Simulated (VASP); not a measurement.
# Re (Pm-3m) in VASP: further runs

Aim: see how the results for Re move with the level of theory and the settings. Levels: PBE, PBEsol, r2SCAN, LDA. Tasks: electric field gradients.

Everything below comes from runs of VASP 6.6.1. Logs are shortened: lines on timing, memory, paths and dates and some standing lists are left out, and cuts for length are marked.

## Step 1: The cell of the first run

It takes space group Pm-3m (No. 221, cubic). Conventional cell: a = 2.580 Å, b = 2.580 Å, c = 2.580 Å, α = 90.00°, β = 90.00°, γ = 90.00°. Within 3.4 Å of Re (site symmetry m-3m) lie 6 Re at 2.58 Å.

This isn't the form of Re at room conditions, which is hcp.

## Step 2: Electric field gradients, PBE, non-collinear spin, zero start, spin-orbit coupling

INCAR reads:

```
PREC = Accurate ; ENCUT = 520
EDIFF = 1E-8 ; ISMEAR = -1
SIGMA = 0.08 ; LREAL = False
LASPH = True ; NELM = 200
ALGO = Normal ; ISIF = 2
LWAVE = False ; LCHARG = False
MAGMOM = 0 0 0 ; LORBIT = 11
LSORBIT = True ; GGA_COMPAT = False
LORBMOM = True ; LMAXMIX = 4
GGA = PE ; LEFG = True
NBANDS = 18
```

KPOINTS reads:

```
Automatic mesh
0
Gamma
  12 12 12
```

POSCAR reads:

```
Re
1.0
    2.5803325610      0.0000000000      0.0000000000
    0.0000000000      2.5803325610      0.0000000000
    0.0000000000      0.0000000000      2.5803325610
Re
1
Direct
    0.0000000000      0.0000000000      0.0000000000
```

Potentials or basis: VASP PAW PBE potentials, release 64 (Re).

Launch:

```console
$ cat potpaw_PBE.64/Re/POTCAR > POTCAR
$ mpirun -np 1 vasp_ncl > vasp.out
```

OUTCAR:

```text
PREC = Accurate
   ENCUT = 520
   EDIFF = 1E-8
   ISMEAR = -1
   LREAL = False
   LASPH = True
   NELM = 200
   ISIF = 2
   LORBIT = 11
   LSORBIT = True
   GGA = PE

 ion  position               nearest neighbor table
   1  0.000  0.000  0.000-

  LATTYP: Found a simple cubic cell.
 ALAT       =     2.5803325610

  Lattice vectors:

 A1 = (   2.5803325610,   0.0000000000,   0.0000000000)
 A2 = (   0.0000000000,   2.5803325610,   0.0000000000)
 A3 = (   0.0000000000,   0.0000000000,   2.5803325610)

Analysis of symmetry for initial positions (statically):
=====================================================================
 Subroutine PRICEL returns:
 Original cell was already a primitive cell.

 Routine SETGRP: Setting up the symmetry group for a
 simple cubic supercell.

 Subroutine GETGRP returns: Found 48 space group operations
 (whereof 48 operations were pure point group operations)
 out of a pool of 48 trial point group operations.

The static configuration has the point symmetry O_h .

Analysis of symmetry for dynamics (positions and initial velocities):
=====================================================================
 Subroutine PRICEL returns:
 Original cell was already a primitive cell.

 Routine SETGRP: Setting up the symmetry group for a
 simple cubic supercell.

 Subroutine GETGRP returns: Found 48 space group operations
 (whereof 48 operations were pure point group operations)
 out of a pool of 48 trial point group operations.

The dynamic configuration has the point symmetry O_h .

Analysis of structural, dynamic, and magnetic symmetry:
=====================================================================
 Subroutine PRICEL returns:
 Original cell was already a primitive cell.

 Routine SETGRP: Setting up the symmetry group for a
 simple cubic supercell.

 Subroutine GETGRP returns: Found 48 space group operations
 (whereof 48 operations were pure point group operations)
 out of a pool of 48 trial point group operations.

The overall configuration has the point symmetry O_h .

 Subroutine INISYM returns: Found 48 space group operations
 (whereof 48 operations are pure point group operations),
 and found     1 'primitive' translations

----------------------------------------------------------------------------------------

                                     Primitive cell

  volume of cell :      17.1802

  direct lattice vectors                    reciprocal lattice vectors
     2.580332561  0.000000000  0.000000000     0.387546945  0.000000000  0.000000000
     0.000000000  2.580332561  0.000000000     0.000000000  0.387546945  0.000000000
     0.000000000  0.000000000  2.580332561     0.000000000  0.000000000  0.387546945

  length of vectors
     2.580332561  2.580332561  2.580332561     0.387546945  0.387546945  0.387546945

  position of ions in fractional coordinates (direct lattice)
     0.000000000  0.000000000  0.000000000

  ion indices of the primitive-cell ions
   primitive index   ion index
                 1           1

----------------------------------------------------------------------------------------

 KPOINTS: Automatic mesh

Automatic generation of k-mesh.
 Grid dimensions read from file:
 generate k-points for:   12   12   12

 Generating k-lattice:

  Cartesian coordinates                     Fractional coordinates (reciprocal lattice)
     0.032295579  0.000000000  0.000000000     0.083333333  0.000000000  0.000000000
     0.000000000  0.032295579  0.000000000     0.000000000  0.083333333  0.000000000
[... 83 lines left out ...]
   GGA     = PE    functional components
   LHFCALC =     F    Hartree Fock is set to
   AEXX    =    0.0000 exact exchange contribution
   IVDW    =     0    specifies the selected vdW correction
   LEPSILON=     F    determine dielectric tensor
   LRPA    =     F    only Hartree local field effects (RPA)
  energy-cutoff  :      520.00
  volume of cell :       17.18
 maximum number of plane-waves:       960
 NGX is ok and might be reduce to    20
   NGX =  9   NGY =  9   NGZ =  9

 number of electron       7.0000000 magnetization       0.0000000      0.0000000      0.0000000

 number of electron       7.0000001 magnetization       0.0000000     -0.0000000     -0.0000000

 number of electron       7.0000001 magnetization      -0.0000000      0.0000000      0.0000000

 Free energy of the ion-electron system (eV)
  ---------------------------------------------------
  ext. energy  EPLUGINS =         0.00000000
  ---------------------------------------------------
  free energy    TOTEN  =       -11.39190669 eV

  energy without entropy =      -11.36994380  energy(sigma->0) =      -11.38092524

 E-fermi :   6.6157     XC(G=0): -12.7276

 val. band max:        6.6005050205   @ k =   0.2500   0.2500   0.2500
 cond. band min:       6.6644137870   @ k =   0.5000   0.1667   0.0000
 fundamental gap:      0.0639087665
 Fermi energy:         6.6156780771

 k-point     1 :       0.0000    0.0000    0.0000
  band No.  band energies     occupation
      1      -2.5508      1.00000
      2      -2.5508      1.00000
      3       1.2941      1.00000
      4       1.2941      1.00000
      5       1.2941      1.00000
      6       1.2941      1.00000
[... 481 lines left out ...]
      5       6.9876      0.00949
      6       6.9876      0.00949
[... 10 lines left out ...]
     17      23.5539      0.00000
     18      23.5539      0.00000

 [... further k-points ...]
[... 5 lines left out ...]
  --------------------------------------------------------------------------------------
  -------------------------------------------------------------------------------------
  Total       -0.0290784     -0.0290784     -0.0290784      0.0000000      0.0000000     -0.0000000
  in kB       -2.7117743     -2.7117743     -2.7117743      0.0000000      0.0000000     -0.0000000
  external PRESSURE =      -2.7117743 kB  Pullay stress =       0.0000000 kB

 VOLUME and BASIS-vectors are now :
 -----------------------------------------------------------------------------
  energy-cutoff  :      520.00
  volume of cell :       17.18
      direct lattice vectors                 reciprocal lattice vectors
     2.580332561  0.000000000  0.000000000     0.387546945  0.000000000  0.000000000
     0.000000000  2.580332561  0.000000000     0.000000000  0.387546945  0.000000000
     0.000000000  0.000000000  2.580332561     0.000000000  0.000000000  0.387546945

 POSITION                                       TOTAL-FORCE (eV/Angst)
 -----------------------------------------------------------------------------------
      0.00000      0.00000      0.00000         0.000000      0.000000      0.000000
 -----------------------------------------------------------------------------------
    total drift:                                0.000000      0.000000     -0.000000

  FREE ENERGIE OF THE ION-ELECTRON SYSTEM (eV)
  ---------------------------------------------------
  free  energy   TOTEN  =       -11.3919066861 eV

  energy  without entropy=      -11.3699437966  energy(sigma->0) =      -11.38092524

 Electric field gradients (V/A^2)
---------------------------------------------------------------------
 ion       V_xx      V_yy      V_zz      V_xy      V_xz      V_yz
---------------------------------------------------------------------
   1      -0.000     0.000     0.000    -0.000     0.000    -0.000
---------------------------------------------------------------------

 Electric field gradients after diagonalization (V/A^2)
 (convention: |V_zz| > |V_xx| > |V_yy|)
----------------------------------------------------------------------
 ion       V_xx      V_yy      V_zz     asymmetry (V_yy - V_xx)/ V_zz
----------------------------------------------------------------------
   1       0.000     0.000    -0.000       0.456
----------------------------------------------------------------------

           NMR quadrupolar parameters

 Cq : quadrupolar parameter    Cq=e*Q*V_zz/h
 eta: asymmetry parameters     (V_yy - V_xx)/ V_zz
 Q  : nuclear electric quadrupole moment in mb (millibarn)
----------------------------------------------------------------------
 ion       Cq(MHz)       eta       Q (mb)
----------------------------------------------------------------------
   1      -0.000       0.456       1.000
----------------------------------------------------------------------

 orbital moment (x)

 # of ion     p       d       tot
 ----------------------------------------
  1         0.000  -0.000  -0.000
 ----------------------------------------
            0.000  -0.000  -0.000

 orbital moment (y)

 # of ion     p       d       tot
 ----------------------------------------
  1         0.000   0.000   0.000
 ----------------------------------------
            0.000   0.000   0.000

 orbital moment (z)

 # of ion     p       d       tot
 ----------------------------------------
  1        -0.000   0.000  -0.000
 ----------------------------------------
           -0.000   0.000  -0.000

 Spin-Orbit-Coupling matrix elements

 Ion:    1  E_soc:     -0.6650811
 l=   1
     0.0000000    -0.0369994    -0.0369994
    -0.0369994     0.0000000    -0.0369994
    -0.0369994    -0.0369994     0.0000000
 l=   2
     0.0000000    -0.0126305     0.0000000    -0.0126305    -0.0612170
    -0.0126305     0.0000000    -0.0459127    -0.0126305    -0.0153042
     0.0000000    -0.0459127     0.0000000    -0.0459127     0.0000000
    -0.0126305    -0.0126305    -0.0459127     0.0000000    -0.0153042
    -0.0612170    -0.0153042     0.0000000    -0.0153042     0.0000000
 l=   3
     0.0000000     0.0000000     0.0000000     0.0000000     0.0000000     0.0000000     0.0000000
     0.0000000     0.0000000     0.0000000     0.0000000     0.0000000     0.0000000     0.0000000
     0.0000000     0.0000000     0.0000000     0.0000000     0.0000000     0.0000000     0.0000000
     0.0000000     0.0000000     0.0000000     0.0000000     0.0000000     0.0000000     0.0000000
     0.0000000     0.0000000     0.0000000     0.0000000     0.0000000     0.0000000     0.0000000
     0.0000000     0.0000000     0.0000000     0.0000000     0.0000000     0.0000000     0.0000000
     0.0000000     0.0000000     0.0000000     0.0000000     0.0000000     0.0000000     0.0000000

 total charge

# of ion       s       p       d       tot
------------------------------------------
    1        0.657   0.511   4.876   6.044

 magnetization (x)

# of ion       s       p       d       tot
------------------------------------------
    1       -0.000  -0.000  -0.000  -0.000

 magnetization (y)

# of ion       s       p       d       tot
------------------------------------------
    1        0.000   0.000  -0.000  -0.000

 magnetization (z)

# of ion       s       p       d       tot
------------------------------------------
    1        0.000  -0.000  -0.000  -0.000
```

It took 66 s on 1 thread of Intel Xeon 8481C, shared host; peak memory 0.18 GiB.

Results:

```
Free energy                                           : -11.3919 eV
Pressure                                              : -0.3 GPa
Net moment                                            : 0.00 μB per cell
Largest electric field gradient by atom               : under 0.05 V/Å² on every atom
Valence electrons inside the program's atomic spheres : Re 6.04
```

Moments on the atoms (μB; x, y, z):
```
Re  0.00 0.00 0.00
```

## Step 3: Electric field gradients, PBEsol

INCAR reads:

```
PREC = Accurate
ENCUT = 520
EDIFF = 1E-8
ISMEAR = -1
SIGMA = 0.08
LREAL = F
LASPH = T
NELM = 120
ALGO = Normal
ISIF = 2
LWAVE = F
LCHARG = F
GGA = PS
LEFG = T
NBANDS = 10
GGA_COMPAT = F
```

KPOINTS is that of step 2.

POSCAR is that of step 2.

Potentials or basis: VASP PAW PBE potentials, release 64 (Re).

Launch:

```console
$ cat potpaw_PBE.64/Re/POTCAR > POTCAR
$ mpirun -np 1 vasp_std > vasp.out
```

OUTCAR:

```text
PREC = Accurate
   ENCUT = 520
   EDIFF = 1E-8
   ISMEAR = -1
   LREAL = F
   LASPH = T
   NELM = 120
   ISIF = 2
   GGA = PS

 ion  position               nearest neighbor table
   1  0.000  0.000  0.000-

  LATTYP: Found a simple cubic cell.
 ALAT       =     2.5803325610

  Lattice vectors:

 A1 = (   2.5803325610,   0.0000000000,   0.0000000000)
 A2 = (   0.0000000000,   2.5803325610,   0.0000000000)
 A3 = (   0.0000000000,   0.0000000000,   2.5803325610)

Analysis of symmetry for initial positions (statically):
=====================================================================
 Subroutine PRICEL returns:
 Original cell was already a primitive cell.

 Routine SETGRP: Setting up the symmetry group for a
 simple cubic supercell.

 Subroutine GETGRP returns: Found 48 space group operations
 (whereof 48 operations were pure point group operations)
[... 492 lines left out ...]

 VOLUME and BASIS-vectors are now :
 -----------------------------------------------------------------------------
  energy-cutoff  :      520.00
  volume of cell :       17.18
      direct lattice vectors                 reciprocal lattice vectors
     2.580332561  0.000000000  0.000000000     0.387546945  0.000000000  0.000000000
     0.000000000  2.580332561  0.000000000     0.000000000  0.387546945  0.000000000
     0.000000000  0.000000000  2.580332561     0.000000000  0.000000000  0.387546945

 POSITION                                       TOTAL-FORCE (eV/Angst)
 -----------------------------------------------------------------------------------
      0.00000      0.00000      0.00000         0.000000      0.000000      0.000000
 -----------------------------------------------------------------------------------
    total drift:                               -0.000000      0.000000      0.000000

  FREE ENERGIE OF THE ION-ELECTRON SYSTEM (eV)
  ---------------------------------------------------
  free  energy   TOTEN  =       -11.9175745405 eV

  energy  without entropy=      -11.8895395487  energy(sigma->0) =      -11.90355704

 Electric field gradients (V/A^2)
---------------------------------------------------------------------
 ion       V_xx      V_yy      V_zz      V_xy      V_xz      V_yz
---------------------------------------------------------------------
   1      -0.000    -0.000    -0.000     0.000     0.000     0.000
---------------------------------------------------------------------

 Electric field gradients after diagonalization (V/A^2)
 (convention: |V_zz| > |V_xx| > |V_yy|)
----------------------------------------------------------------------
 ion       V_xx      V_yy      V_zz     asymmetry (V_yy - V_xx)/ V_zz
----------------------------------------------------------------------
   1      -0.000    -0.000    -0.000      -0.220
----------------------------------------------------------------------

           NMR quadrupolar parameters

 Cq : quadrupolar parameter    Cq=e*Q*V_zz/h
 eta: asymmetry parameters     (V_yy - V_xx)/ V_zz
 Q  : nuclear electric quadrupole moment in mb (millibarn)
----------------------------------------------------------------------
 ion       Cq(MHz)       eta       Q (mb)
----------------------------------------------------------------------
   1      -0.000      -0.220       1.000
----------------------------------------------------------------------
```

OSZICAR:

```text
N       E                     dE             d eps       ncg     rms          rms(c)
DAV:   1     0.533112563446E+01    0.53311E+01   -0.33281E+03  2644   0.747E+02
DAV:   2    -0.120604579718E+02   -0.17392E+02   -0.16144E+02  2608   0.146E+02
DAV:   3    -0.124621574968E+02   -0.40170E+00   -0.38838E+00  2758   0.398E+01
DAV:   4    -0.124643053687E+02   -0.21479E-02   -0.21430E-02  2720   0.143E+00
DAV:   5    -0.124643094268E+02   -0.40581E-05   -0.40572E-05  2498   0.354E-02    0.255E+01
DAV:   6    -0.120421012337E+02    0.42221E+00   -0.49183E-01  2678   0.155E+01    0.107E+01
DAV:   7    -0.119225066119E+02    0.11959E+00   -0.28741E-01  2686   0.114E+01    0.361E-01
DAV:   8    -0.119177261916E+02    0.47804E-02   -0.30290E-03  2266   0.659E-01    0.129E-01
DAV:   9    -0.119175693205E+02    0.15687E-03   -0.17034E-04  2164   0.148E-01    0.335E-02
DAV:  10    -0.119175744390E+02   -0.51185E-05   -0.13763E-05  2692   0.261E-02    0.352E-03
DAV:  11    -0.119175744907E+02   -0.51722E-07   -0.92451E-08  2238   0.469E-03    0.278E-03
DAV:  12    -0.119175745439E+02   -0.53139E-07   -0.35450E-08  1978   0.757E-03    0.681E-05
DAV:  13    -0.119175745405E+02    0.33996E-08   -0.74533E-10  1264   0.202E-04
   1 F= -.11917575E+02 E0= -.11903557E+02  d E =-.280350E-01
```

Wall time 17 s (1 thread of Intel Xeon (Emerald Rapids), shared host); peak memory 0.13 GiB.

Results:

```
Free energy                             : -11.9176 eV
Pressure                                : -8.9 GPa
Band gap on the k mesh                  : zero (an odd number of electrons rules out a gap without spin polarisation)
Largest electric field gradient by atom : under 0.05 V/Å² on every atom
```

Caveat: the cell stands under tension; the PAW data sets were made with another functional, which shifts forces and pressure a little; spin-orbit coupling is left out, which moves the levels of the heavy elements.

(Continued in part 2 of 3.)

The gap in the log of VASP goes by the Fermi energy; the results here count the filled bands.